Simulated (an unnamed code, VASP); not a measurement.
Two plane-wave programs on Sc3VH

```xyz
5
Lattice="4.9274 0.0000 0.0000 0.0000 4.9274 0.0000 0.0000 0.0000 4.9274" Properties=species:S:1:pos:R:3 pbc="T T T"
Sc    0.0000    2.4637    2.4637
Sc    2.4637    0.0000    2.4637
Sc    2.4637    2.4637    0.0000
V     2.4637    2.4637    2.4637
H     0.0000    0.0000    0.0000
```

Change from the starting cell: species swapped into the CsPbBr3 type (Pm-3m, No. 221).

Alike in both runs: functional PBE; k mesh 4 × 4 × 4; occupations gaussian, width 0.1 eV; collinear spin.

The unnamed code relaxed the structure, and its values are those at the end. VASP's run is a single point on that final structure, the one shown.

```csv
,VASP,unnamed code
version,VASP 6.6.1,unnamed code
potentials or method,"VASP PAW PBE potentials, release 64 (Sc_sv, V_sv, H)","scalar-relativistic, plane waves, PAW"
plane-wave cutoff (eV),520,420
valence electrons in the cell,47,47
```

```csv
,VASP,unnamed code,unnamed code less VASP
gap on the k mesh at the Fermi level (eV),none,none,-
pressure (GPa),0.2,0.1,-0.14
net moment per atom (μB),0.19,0.18,-0.001
size of the moment on the site where the two differ most (μB),0.45,0.40,-0.049
```

Site moments also hang on the region over which each program counts them. A gap of «none» marks a metal or a gap that the smearing closes. The functional is the same, so the differences come from potentials, cutoffs and numerics. The unnamed code's warnings: seeded moment not kept.

How long it took:

- unnamed code: 32 s of wall time on 1 thread of an Intel Xeon 6975P-C (Granite Rapids), started by `dft run input.yaml --threads 1 --pin off --max-ram 2048MiB --backend cpu --events-out ev --progress --plain --runs-dir out`.

Each run was timed once on a host shared with other jobs, which can slow it. The unnamed code's time covers its whole relaxation, of 8 steps. The unnamed code was a development build.
